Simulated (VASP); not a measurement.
Input of a VASP 6.6.1 run:

POSCAR

```
CaF2
1.0
    0.0000000000      2.7310000000      2.7310000000
    2.7310000000      0.0000000000      2.7310000000
    2.7310000000      2.7310000000      0.0000000000
Ca F
1 2
Direct
    0.0000000000      0.0000000000      0.0000000000
    0.2500000000      0.2500000000      0.2500000000
    0.7500000000      0.7500000000      0.7500000000
```

File INCAR.step1:

```
SYSTEM = CaF2
PREC     = Accurate       ! precision mode
ENCUT    = 660            ! plane-wave cutoff, eV
ISMEAR   = 0              ! smearing method
SIGMA    = 0.05           ! smearing width, eV
LREAL    = .False.        ! projectors in reciprocal space
LASPH    = .True.         ! aspherical terms in the spheres
NELM     = 120            ! most SCF steps
NBANDS   = 19             ! bands
GGA      = PE             ! functional
ALGO     = Normal         ! electronic algorithm
EDIFF    = 1E-5           ! SCF threshold, eV
LWAVE    = .True.         ! write WAVECAR
LCHARG   = .False.        ! write CHGCAR
GGA_COMPAT= .False.
```

Contents of INCAR.step2:

```
SYSTEM = CaF2
PREC     = Accurate       ! precision mode
ENCUT    = 660            ! plane-wave cutoff, eV
EDIFF    = 1E-6           ! SCF threshold, eV
ISMEAR   = 0              ! smearing method
SIGMA    = 0.05           ! smearing width, eV
LREAL    = .False.        ! projectors in reciprocal space
LASPH    = .True.         ! aspherical terms in the spheres
NELM     = 120            ! most SCF steps
ALGO     = Normal         ! electronic algorithm
ISIF     = 2              ! what is computed and relaxed
LWAVE    = .False.        ! write WAVECAR
LCHARG   = .True.         ! write CHGCAR
METAGGA  = R2SCAN         ! meta-GGA
LMIXTAU  = .True.       
LELF     = .True.         ! ELF
LVHAR    = .True.       
NBANDS   = 19             ! bands
ISTART   = 1            
GGA_COMPAT= .False.
```

File KPOINTS:

```
Automatic mesh
0
Gamma
  6 6 6
  0 0 0
```

Potentials or basis: VASP PAW PBE potentials, release 64 (Ca_sv, F).

Launch:

```console
$ cat potpaw_PBE.64/Ca_sv/POTCAR potpaw_PBE.64/F/POTCAR > POTCAR
$ cp INCAR.step1 INCAR
$ mpirun -np 1 vasp_std > vasp.out
$ cp INCAR.step2 INCAR
$ mpirun -np 1 vasp_std > vasp.out
```

Problem. Predict the pressure.

Solution. -0.7 GPa.

Problem. What does it give for the band gap on the k mesh?

Solution. 7.95 eV (least direct gap 8.21 eV).

Caveat: the PAW data sets were made with another functional, which shifts forces and pressure a little. A k mesh can miss the band edges.

The r2SCAN single point behind this (3 atoms in its input) took 52 s of wall time on one MPI rank of Intel Xeon 8259CL. The host was shared with other jobs.
